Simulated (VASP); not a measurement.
# Na3Li5S4 (P1) in VASP: single point with r2SCAN

Aim: the single point of Na3Li5S4 with r2SCAN.

Everything below comes from runs of VASP 6.6.1. Logs are shortened: lines on timing, memory, paths and dates and some standing lists are left out, and cuts for length are marked.

## (1) The cell of the first run

The typed cell holds 96 atoms: a = 12.099 Å, b = 12.099 Å, c = 12.099 Å, α = 90.00°, β = 90.00°, γ = 90.00°.

## (2) Single point, r2SCAN

POSCAR reads:

```
Na3Li5S4
1.0
   12.0987500000      0.0000000000      0.0000000000
    0.0000000000     12.0987500000      0.0000000000
    0.0000000000      0.0000000000     12.0987500000
Li Na S
40 24 32
Direct
    0.3667980000      0.1097360000      0.1292610000
    0.3736900000      0.6246780000      0.1344900000
    0.8769430000      0.1177630000      0.1197970000
    0.8711000000      0.1294280000      0.6180760000
    0.8741430000      0.6169660000      0.1248160000
    0.8661280000      0.6323400000      0.6119110000
    0.1161830000      0.3570860000      0.1160880000
    0.1228050000      0.8677050000      0.1339450000
    0.1309600000      0.8739140000      0.6192020000
    0.6063310000      0.3898280000      0.1485540000
    0.6175350000      0.3917350000      0.6172860000
    0.5921350000      0.8913640000      0.1560200000
    0.6243580000      0.8923520000      0.6201970000
    0.1280870000      0.1192860000      0.3720710000
    0.1377930000      0.1189180000      0.8629520000
    0.1188400000      0.6315750000      0.3810470000
    0.1360700000      0.6193030000      0.8700900000
    0.6187960000      0.1269620000      0.3748040000
    0.6509950000      0.1612870000      0.8358160000
    0.6402910000      0.6495440000      0.8511940000
    0.1279750000      0.1173020000      0.6156680000
    0.1198000000      0.6294860000      0.6200550000
    0.6236600000      0.1396150000      0.6087300000
    0.6250820000      0.6490950000      0.6193880000
    0.3711630000      0.3759110000      0.3797950000
    0.3878470000      0.3777860000      0.8738220000
    0.3837110000      0.8710680000      0.8875980000
    0.8565850000      0.3896480000      0.3855190000
    0.9109260000      0.3289710000      0.8980630000
    0.8744790000      0.8738170000      0.3831850000
    0.9115740000      0.8290200000      0.8997320000
    0.3805680000      0.3831820000      0.6246320000
    0.3634640000      0.8681190000      0.1334470000
    0.3829710000      0.8873830000      0.6344930000
    0.3735360000      0.1286720000      0.3714650000
    0.3652250000      0.6241080000      0.3751920000
    0.8724390000      0.6319350000      0.3747190000
    0.1197420000      0.8742050000      0.3784910000
    0.6141770000      0.3711950000      0.3829810000
    0.6279180000      0.8825410000      0.3853010000
    0.3799200000      0.1340420000      0.6203350000
    0.3767710000      0.6350020000      0.6217020000
    0.1260350000      0.3764660000      0.6150550000
    0.6180280000      0.6268720000      0.3773520000
    0.1238420000      0.1134350000      0.1192490000
    0.1226830000      0.6198360000      0.1301100000
    0.6194090000      0.1313020000      0.1179270000
    0.6240750000      0.6356880000      0.1201050000
    0.3709880000      0.8771840000      0.3858550000
    0.3648340000      0.3695680000      0.1319510000
    0.8642040000      0.3685810000      0.1303430000
    0.8684960000      0.3787740000      0.6350310000
    0.8595840000      0.8671510000      0.1353990000
    0.8780940000      0.8794920000      0.6363910000
    0.3932980000      0.1215920000      0.8721180000
    0.3886530000      0.6283570000      0.8768090000
    0.8704200000      0.1259850000      0.3754100000
    0.8818720000      0.0921250000      0.8653700000
    0.8821830000      0.5950930000      0.8605740000
    0.1145380000      0.3783850000      0.3677770000
    0.1388100000      0.3677290000      0.8673600000
    0.1394490000      0.8694590000      0.8728410000
    0.6425360000      0.3954050000      0.8789460000
    0.6409000000      0.8966750000      0.8850920000
    0.9997730000      0.9783740000      0.0038190000
    0.0098190000      0.0004040000      0.4995750000
    0.0049840000      0.4831960000      0.0003110000
    0.9877540000      0.5164350000      0.4961270000
    0.4835240000      0.9846410000      0.0196980000
    0.5096790000      0.0054060000      0.4981970000
    0.4977230000      0.4943480000      0.0099090000
    0.4906600000      0.4924890000      0.4957240000
    0.2534840000      0.2388710000      0.9968270000
    0.2497340000      0.2438840000      0.4867180000
    0.2570380000      0.7484580000      0.0095280000
    0.2336370000      0.7494590000      0.5002390000
    0.7610710000      0.2372850000      0.9869310000
    0.7389380000      0.2595230000      0.4965110000
    0.7645460000      0.7355630000      0.9875030000
    0.7481140000      0.7600610000      0.4985650000
    0.2456700000      0.9956810000      0.2535180000
    0.2514580000      0.9976910000      0.7398210000
    0.2546910000      0.5083060000      0.2622620000
    0.2565460000      0.5016410000      0.7476230000
    0.7347810000      0.9959230000      0.2583890000
    0.7342500000      0.0232150000      0.7245130000
    0.7492590000      0.4998420000      0.2561320000
    0.7304150000      0.5245400000      0.7231710000
    0.9988310000      0.2412100000      0.2426530000
    0.0058830000      0.2323580000      0.7451390000
    0.9959100000      0.7492570000      0.2636040000
    0.0113970000      0.7382680000      0.7475300000
    0.4985390000      0.2510830000      0.2637680000
    0.5093930000      0.2687610000      0.7430110000
    0.4876510000      0.7528390000      0.2508190000
    0.5093320000      0.7705790000      0.7447670000
```

INCAR.step1 reads:

```
SYSTEM = Na3Li5S4
ALGO = Normal
EDIFF = 1E-5
ENCUT = 830
GGA = PE
GGA_COMPAT = .FALSE.
ISMEAR = -1
ISYM = 0
LASPH = .TRUE.
LCHARG = .FALSE.
LREAL = Auto
LWAVE = .TRUE.
NBANDS = 294
NCORE = 4
NELM = 120
PREC = Accurate
SIGMA = 0.05
```

INCAR.step2 reads:

```
SYSTEM = Na3Li5S4
ALGO = Normal
EDIFF = 1E-6
ENCUT = 830
GGA_COMPAT = .FALSE.
ISIF = 2
ISMEAR = -1
ISTART = 1
ISYM = 0
LASPH = .TRUE.
LCHARG = .TRUE.
LELF = .TRUE.
LMIXTAU = .TRUE.
LREAL = Auto
LVHAR = .TRUE.
LWAVE = .FALSE.
METAGGA = R2SCAN
NBANDS = 294
NCORE = 4
NELM = 120
PREC = Accurate
SIGMA = 0.05
```

KPOINTS reads:

```
Automatic mesh
0
Gamma
  1 1 1
  0.25 0.25 0.25
```

Potentials or basis: VASP PAW PBE potentials, release 64 (Li_sv, Na_pv, S).

The run is started by

```sh
cat potpaw_PBE.64/Li_sv/POTCAR potpaw_PBE.64/Na_pv/POTCAR potpaw_PBE.64/S/POTCAR > POTCAR
cp INCAR.step1 INCAR
mpirun -np 4 vasp_std > vasp.out
cp INCAR.step2 INCAR
mpirun -np 4 vasp_std > vasp.out
```

OUTCAR:

```text
SYSTEM = Na3Li5S4
   EDIFF = 1E-6
   ENCUT = 830
   ISIF = 2
   ISMEAR = -1
   ISTART = 1
   ISYM = 0
   LASPH = .TRUE.
   LREAL = Auto
   METAGGA = R2SCAN
   NELM = 120
   PREC = Accurate

 ion  position               nearest neighbor table
   1  0.367  0.110  0.129-  69 2.46  81 2.51  73 2.62
   2  0.374  0.625  0.134-  95 2.51  83 2.54  75 2.55  71 2.65
   3  0.877  0.118  0.120-  89 2.57  77 2.58  65 2.65
   4  0.871  0.129  0.618-  86 2.46  90 2.56  78 2.68
   5  0.874  0.617  0.125-  79 2.56  87 2.61
   6  0.866  0.632  0.612-  68 2.47  88 2.49  80 2.51
   7  0.116  0.357  0.116-  67 2.47  89 2.52  73 2.62
   8  0.123  0.868  0.134-  65 2.55  81 2.59  91 2.62  75 2.64
   9  0.131  0.874  0.619-  76 2.43  82 2.55  66 2.57  92 2.68
  10  0.606  0.390  0.149-  71 2.48  87 2.54  93 2.54
  11  0.618  0.392  0.617-  72 2.45  88 2.47  94 2.50  78 2.62
  12  0.592  0.891  0.156-  69 2.39  95 2.39  85 2.47
  13  0.624  0.892  0.620-  86 2.42  70 2.44  96 2.53  80 2.64
  14  0.128  0.119  0.372-  81 2.51  74 2.52  66 2.55  89 2.66
  15  0.138  0.119  0.863-  82 2.50  90 2.54  73 2.59
  16  0.119  0.632  0.381-  76 2.46  91 2.50  68 2.53  83 2.64
  17  0.136  0.619  0.870-  84 2.52  92 2.56
  18  0.619  0.127  0.375-  70 2.48  93 2.49  85 2.54  78 2.62
  19  0.651  0.161  0.836-  86 2.37  94 2.43  77 2.44
  20  0.640  0.650  0.851-  88 2.42  79 2.46  96 2.51
  21  0.128  0.117  0.616-  66 2.45  90 2.56  82 2.57  74 2.64
  22  0.120  0.629  0.620-  92 2.41  76 2.47  68 2.58
  23  0.624  0.140  0.609-  86 2.39  78 2.43  70 2.52  94 2.64
  24  0.625  0.649  0.619-  88 2.34  80 2.48  96 2.53
  25  0.371  0.376  0.380-  72 2.46  74 2.53  83 2.56  93 2.57
  26  0.388  0.378  0.874-  94 2.53  71 2.54  84 2.66
  27  0.384  0.871  0.888-  69 2.43  75 2.59  96 2.60
  28  0.857  0.390  0.386-  87 2.43  78 2.51  68 2.58
  29  0.911  0.329  0.898-  77 2.38  90 2.47  67 2.51
  30  0.874  0.874  0.383-  80 2.49  91 2.55  66 2.65
  31  0.912  0.829  0.900-  79 2.36  65 2.45  92 2.46
  32  0.381  0.383  0.625-  72 2.44  94 2.53  84 2.55
  33  0.363  0.868  0.133-  69 2.45  75 2.45  95 2.49  81 2.55
  34  0.383  0.887  0.634-  82 2.44  96 2.47  70 2.67
[... 28 lines left out ...]
  63  0.643  0.395  0.879-  71 2.65  88 2.67  77 2.72  94 2.77
  64  0.641  0.897  0.885-  86 2.72  69 2.72  79 2.75  96 2.78
  65  1.000  0.978  0.004-  31 2.45   8 2.55  58 2.60  45 2.62   3 2.65  62 2.67  53 2.69
  66  0.010  0.000  0.500-  21 2.45  38 2.50  14 2.55   9 2.57  30 2.65  57 2.72  54 2.72
  67  0.005  0.483  0.000-   7 2.47  29 2.51  59 2.63  61 2.68  46 2.69  51 2.70
  68  0.988  0.516  0.496-  37 2.46   6 2.47  16 2.53  28 2.58  22 2.58  60 2.75  52 2.77  43 2.78

  69  0.484  0.985  0.020-  12 2.39  27 2.43  33 2.45   1 2.46  55 2.67  47 2.70  64 2.72
  70  0.510  0.005  0.498-  13 2.44  40 2.47  18 2.48  23 2.52  49 2.66  41 2.66  34 2.67
  71  0.498  0.494  0.010-  10 2.48  26 2.54  56 2.64   2 2.65  63 2.65  48 2.65  50 2.65
  72  0.491  0.492  0.496-  32 2.44  11 2.45  25 2.46  39 2.50  36 2.64  44 2.66  42 2.68
  73  0.253  0.239  0.997-  15 2.59  61 2.61   7 2.62   1 2.62  45 2.64  50 2.64  55 2.67
  74  0.250  0.244  0.487-  35 2.48  14 2.52  25 2.53  41 2.62  21 2.64  43 2.69  60 2.72
  75  0.257  0.748  0.010-  33 2.45   2 2.55  27 2.59  62 2.63   8 2.64  46 2.68  56 2.69
  76  0.234  0.749  0.500-   9 2.43  16 2.46  22 2.47  38 2.52  49 2.66  42 2.66  36 2.67
  77  0.761  0.237  0.987-  29 2.38  19 2.44   3 2.58  51 2.66  47 2.66  58 2.72  63 2.72
  78  0.739  0.260  0.497-  23 2.43  39 2.45  28 2.51  11 2.62  18 2.62   4 2.68  57 2.70  52 2.71
[... 6 lines left out ...]
  82  0.251  0.998  0.740-  34 2.44  15 2.50   9 2.55  21 2.57  62 2.61  41 2.69  55 2.78
  83  0.255  0.508  0.262-  36 2.37   2 2.54  25 2.56  46 2.63  60 2.64  16 2.64  50 2.66
  84  0.257  0.502  0.748-  17 2.52  32 2.55  61 2.60  42 2.65  26 2.66  56 2.71  43 2.71
  85  0.735  0.996  0.258-  40 2.43  12 2.47  18 2.54  53 2.63  57 2.68  47 2.74
  86  0.734  0.023  0.725-  19 2.37  23 2.39  13 2.42   4 2.46  58 2.61  54 2.68  64 2.72
[... 275 lines left out ...]
   ENCUT  =  830.0 eV  61.00 Ry    7.81 a.u.  28.42 28.42 28.42*2*pi/ulx,y,z
   NELM   =    120;   NELMIN=  2; NELMDL=  0     # of ELM steps
   EDIFF  = 0.1E-05   stopping-criterion for ELM
   LREAL  =      T    real-space projection
   EDIFFG = 0.1E-04   stopping-criterion for IOM
   NSW    =      0    number of steps for IOM
   IBRION =     -1    ionic relax: 0-MD 1-quasi-New 2-CG
   NFREE  =      0    steps in history (QN), initial steepest desc. (CG)
   ISIF   =      2    stress and relaxation
   ISYM   =      0    0-nonsym 1-usesym 2-fastsym
   POTIM  = 0.5000    time-step for ionic-motion
   TEBEG  =    0.0;   TEEND  =   0.0 temperature during run
   PSTRESS=    0.0 pullay stress
   NELECT =     480.0000    total number of electrons
   NUPDOWN=      -1.0000    fix difference up-down
   EMIN   =  10.00;   EMAX   =-10.00  energy-range for DOS
   EFERMI =   0.00;   METHOD = LEGACY
   ISMEAR =    -1;   SIGMA  =   0.05  broadening in eV -4-tet -1-fermi 0-gaus
   EFERMI_NEDOS =   21; number of points for ismear=-14 and -15
   IALGO  =     38    algorithm
   IMIX   =      4    mixing-type and parameters
     AMIX     =   0.40;   BMIX     =  1.00
     AMIX_MAG =   1.60;   BMIX_MAG =  1.00
  volume/ion in A,a.u.               =      18.45       124.49
  Fermi-wavevector in a.u.,A,eV,Ry     =   1.059452  2.002075 15.271712  1.122439
  Thomas-Fermi vector in A             =   2.194798
   LORBIT       =      0    0 simple, 1 ext, 2 COOP (PROOUT), +10 PAW based schemes
   METAGGA = R2SCAN    functional components
   LHFCALC =     F    Hartree Fock is set to
   AEXX    =    0.0000 exact exchange contribution
   IVDW    =     0    specifies the selected vdW correction
   LEPSILON=     F    determine dielectric tensor
   LRPA    =     F    only Hartree local field effects (RPA)
 non-spin polarized calculation
  energy-cutoff  :      830.00
  volume of cell :     1771.01
 maximum number of plane-waves:     96207
 NGX is ok and might be reduce to   120

 number of electron     479.9999983 magnetization

 Free energy of the ion-electron system (eV)
  ---------------------------------------------------
  ext. energy  EPLUGINS =         0.00000000
  ---------------------------------------------------
  free energy    TOTEN  =      -569.45303344 eV

  energy without entropy =     -569.45303344  energy(sigma->0) =     -569.45303344

 E-fermi :   1.8755     XC(G=0):  -8.5975

 val. band max:        0.5331445477   @ k =  -0.2500   0.2500   0.2500
 cond. band min:       4.7723606432   @ k =   0.2500   0.2500   0.2500
 fundamental gap:      4.2392160955
 Fermi energy:         1.8755011325

 k-point     1 :       0.2500    0.2500    0.2500
  band No.  band energies     occupation
      1     -45.7753      2.00000
      2     -45.6976      2.00000
      3     -45.6863      2.00000
      4     -45.6495      2.00000
      5     -45.6341      2.00000
      6     -45.6075      2.00000
[... 1009 lines left out ...]
    251       5.7364      0.00000
    252       5.7723      0.00000
 [bands above 252 left out]

------------------------ aborting loop because EDIFF is reached ----------------------------------------

  FORCE on cell =-STRESS in cart. coord.  units (eV):
  Direction    XX          YY          ZZ          XY          YZ          ZX
  --------------------------------------------------------------------------------------
  -------------------------------------------------------------------------------------
  Total        2.8553420      3.3708617      3.1369324     -1.5161100     -2.5654307      0.1079757
  in kB        2.5831356      3.0495096      2.8378814     -1.3715757     -2.3208622      0.0976822
  external PRESSURE =       2.8235089 kB  Pullay stress =       0.0000000 kB

 VOLUME and BASIS-vectors are now :
 -----------------------------------------------------------------------------
  energy-cutoff  :      830.00
  volume of cell :     1771.01
      direct lattice vectors                 reciprocal lattice vectors
    12.098750000  0.000000000  0.000000000     0.082653167  0.000000000  0.000000000
     0.000000000 12.098750000  0.000000000     0.000000000  0.082653167  0.000000000
     0.000000000  0.000000000 12.098750000     0.000000000  0.000000000  0.082653167

 POSITION                                       TOTAL-FORCE (eV/Angst)
 -----------------------------------------------------------------------------------
      4.43780      1.32767      1.56390         0.002008      0.023688      0.004455
      4.52118      7.55782      1.62716        -0.015062     -0.000169     -0.005957
     10.60991      1.42479      1.44939        -0.001175      0.023734     -0.011258
     10.53922      1.56592      7.47795         0.021333      0.005380     -0.001120
     10.57604      7.46452      1.51012         0.027616     -0.003909      0.003897
     10.47907      7.65052      7.40336        -0.005699      0.003550      0.003922
[... 88 lines left out ...]
      5.89997      9.10841      3.03460         0.026941     -0.028754      0.019324
      6.16228      9.32304      9.01075        -0.022671     -0.027612      0.004758
 -----------------------------------------------------------------------------------
    total drift:                               -0.006725     -0.282381     -0.097738

  FREE ENERGIE OF THE ION-ELECTRON SYSTEM (eV)
  ---------------------------------------------------
  free  energy   TOTEN  =      -569.4530334393 eV

  energy  without entropy=     -569.4530334393  energy(sigma->0) =     -569.45303344
```

Run time: 1.9 h. Hardware: 4 MPI ranks of Intel Xeon 6975P-C (Granite Rapids), shared host; peak memory 1.5 GiB.

Results:

```
Free energy            : -569.4530 eV
Pressure               : 0.3 GPa
Largest force          : 0.077 eV/Å
Band gap on the k mesh : 4.24 eV (least direct gap 4.24 eV)
```

Forces on the atoms (eV/Å):
```
Li   0.002  0.024  0.004
Li  -0.015  0.000 -0.006
Li  -0.001  0.024 -0.011
Li   0.021  0.005 -0.001
Li   0.028 -0.004  0.004
Li  -0.006  0.004  0.004
Li   0.001 -0.003  0.006
Li   0.027  0.017  0.021
Li   0.006 -0.014 -0.002
Li  -0.017  0.003 -0.045
Li   0.012 -0.005  0.034
Li   0.025 -0.007 -0.001
Li  -0.010  0.002 -0.001
Li  -0.027 -0.003  0.013
Li   0.002  0.005  0.014
Li  -0.012 -0.006  0.032
Li  -0.007  0.002 -0.011
Li   0.010  0.005  0.001
Li   0.019 -0.018 -0.013
Li   0.005  0.010  0.020
Li  -0.025  0.028 -0.019
Li  -0.010 -0.010 -0.016
Li  -0.029  0.003  0.025
Li  -0.030 -0.019 -0.042
Li   0.000  0.000  0.003
Li  -0.011  0.010  0.011
Li  -0.009 -0.014 -0.005
Li  -0.028 -0.001 -0.012
Li   0.002  0.024 -0.018
Li   0.007  0.017  0.018
Li  -0.020 -0.008 -0.024
Li   0.009 -0.004 -0.001
Li   0.013 -0.012  0.018
Li  -0.002  0.016 -0.022
Li   0.000 -0.018  0.010
Li  -0.006 -0.006  0.015
Li   0.009 -0.001 -0.006
Li   0.005 -0.003 -0.011
Li   0.017  0.020 -0.020
Li  -0.036 -0.052  0.004
Na  -0.012 -0.014  0.017
Na  -0.007  0.005 -0.006
Na  -0.019 -0.009  0.008
Na  -0.006  0.018 -0.003
Na   0.000 -0.007 -0.001
Na  -0.008  0.020 -0.023
Na  -0.001 -0.012 -0.005
Na   0.013 -0.005  0.004
Na  -0.003  0.005  0.004
Na   0.012  0.006  0.007
Na   0.008 -0.010 -0.030
Na   0.017  0.011 -0.025
Na   0.016 -0.004 -0.003
Na   0.020 -0.009 -0.001
Na  -0.012 -0.010 -0.020
Na  -0.019  0.016 -0.007
Na   0.012 -0.021  0.002
Na   0.012  0.019  0.018
Na   0.004  0.041  0.009
Na  -0.015  0.004  0.005
Na  -0.045 -0.027  0.000
Na  -0.014  0.002  0.007
Na  -0.030  0.000  0.004
Na   0.005 -0.016 -0.015
S   -0.003 -0.010  0.004
S   -0.026 -0.004 -0.014
S   -0.012  0.007 -0.006
S    0.014 -0.059  0.007
S    0.048  0.040 -0.014
S   -0.042 -0.002  0.004
S    0.027 -0.007  0.006
S    0.012  0.046 -0.001
S    0.001 -0.002  0.000
S   -0.007  0.012  0.025
S   -0.016 -0.011 -0.014
S    0.051  0.025  0.001
S    0.010  0.007  0.015
S    0.044 -0.011  0.000
S   -0.008 -0.023  0.015
S   -0.006  0.009 -0.013
S    0.018  0.016  0.023
S    0.033  0.016  0.017
S   -0.021 -0.029 -0.021
S    0.012 -0.006 -0.006
S    0.032  0.021 -0.017
S    0.023 -0.027  0.037
S   -0.030  0.010 -0.023
S    0.027 -0.035  0.063
S   -0.010  0.016  0.006
S    0.029  0.040  0.011
S   -0.011  0.015 -0.028
S   -0.012  0.011  0.024
S   -0.003  0.001 -0.054
S   -0.027 -0.022  0.014
S    0.027 -0.029  0.019
S   -0.023 -0.028  0.005
```

Stress tensor (GPa, compression positive):
```
 0.26 -0.14  0.01
-0.14  0.30 -0.23
 0.01 -0.23  0.28
```

Levels at points of the mesh, in eV from the valence-band top:
| k point | band 236 | band 237 | band 238 | band 239 | band 240 | band 241 | band 242 | band 243 | band 244 | band 245 |
| --- | --- | --- | --- | --- | --- | --- | --- | --- | --- | --- |
| (0.25, 0.25, 0.25) | -0.14 | -0.12 | -0.09 | -0.03 | -0.01 | 4.24 | 4.33 | 4.40 | 4.48 | 4.86 |

Caveat: the PAW data sets were made with another functional, which shifts forces and pressure a little; a shifted mesh leaves out Γ, where band edges can lie. A k mesh can miss the band edges.
